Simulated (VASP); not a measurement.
SiW3:

```
Si W
1.0
    -2.60617    2.60617    2.60617
     2.60617   -2.60617    2.60617
     2.60617    2.60617   -2.60617
Si W
1 3
Cartesian
  0.0000 0.0000 0.0000
  0.0000 0.0000 2.6062
  0.0000 2.6062 0.0000
  2.6062 0.0000 0.0000
```

Base run:

| Quantity | Value |
| --- | --- |
| Program | VASP 6.6.1 |
| Functional | revPBE |
| Potentials or basis | VASP PAW PBE potentials, release 64 (Si, W_sv) |
| Cutoff | 500 eV |
| k mesh | 6 × 6 × 6 |
| Occupations | gaussian, width 0.1 eV |
| Spin | no spin polarisation |

Its results: band gap on the k mesh zero (bands 23 and 24 overlap by 1.50 eV); pressure 2.5 GPa.

Problem. The run is repeated on the same cell with these changes: functional from revPBE to r2SCAN; cutoff from 500 eV to 550 eV. What comes out?

Solution. Band gap on the k mesh zero (bands 23 and 24 overlap by 1.56 eV); pressure -2.5 GPa.

Caveats: the PAW data sets were made with another functional, which shifts forces and pressure a little; spin-orbit coupling is left out, which moves the levels of the heavy elements.

Wall-clock times with 4 atoms in the input: revPBE single point, 26 s; r2SCAN single point, 3 min. They ran on one MPI rank of Intel Xeon 8481C. Launch command: `mpirun -np 1 vasp_std > vasp.out`. This isn't a like-for-like benchmark. The hosts were shared with other jobs, which can slow a run.
